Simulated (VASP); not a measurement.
Wanted: the native input for a VASP 6.6.1 run.

- Task: single point
- Functional: PBEsol
- Potentials or basis: VASP PAW PBE potentials, release 64 (W_sv, C)
- Cutoff: 600 eV
- k mesh: 11 × 11 × 11
- Occupations: fermi-dirac, width 0.1 eV
- Spin: no spin polarisation
- Dipole correction: no
- Further INCAR settings: ALGO = Normal; EDIFF = 1e-06; NBANDS = 16

The structure of WC lies in POSCAR:

```
WC
1.0
    0.0000000000      2.1926850000      2.1926850000
    2.1926850000      0.0000000000      2.1926850000
    2.1926850000      2.1926850000      0.0000000000
W C
1 1
Direct
    0.0000000000      0.0000000000      0.0000000000
    0.5000000000      0.5000000000      0.5000000000
```

The input as run:

INCAR

```
SYSTEM = WC
PREC = Accurate
ENCUT = 600
EDIFF = 1E-6
ISMEAR = -1
SIGMA = 0.1
LREAL = .FALSE.
LASPH = .TRUE.
NELM = 120
ALGO = Normal
ISIF = 2
LWAVE = .FALSE.
LCHARG = .TRUE.
GGA = PS
LELF = .TRUE.
LVHAR = .TRUE.
NBANDS = 16
GGA_COMPAT = .FALSE.
```

KPOINTS

```
Automatic mesh
0
G
  11 11 11
  0 0 0
```

Potentials or basis: VASP PAW PBE potentials, release 64 (W_sv, C).

The run is started by

```console
$ cat potpaw_PBE.64/W_sv/POTCAR potpaw_PBE.64/C/POTCAR > POTCAR
$ mpirun -np 1 vasp_std > vasp.out
```

It gave:

```
Pressure               : -8.9 GPa
Band gap on the k mesh : zero (bands 9 and 10 overlap by 3.07 eV)
```

Caveat: the cell stands under tension; the PAW data sets were made with another functional, which shifts forces and pressure a little; spin-orbit coupling is left out, which moves the levels of the heavy elements.

Run time: 75 s on 1 thread of AMD EPYC 7R43 64-Core Processor (Zen 3) (shared host), peak memory 0.13 GiB.
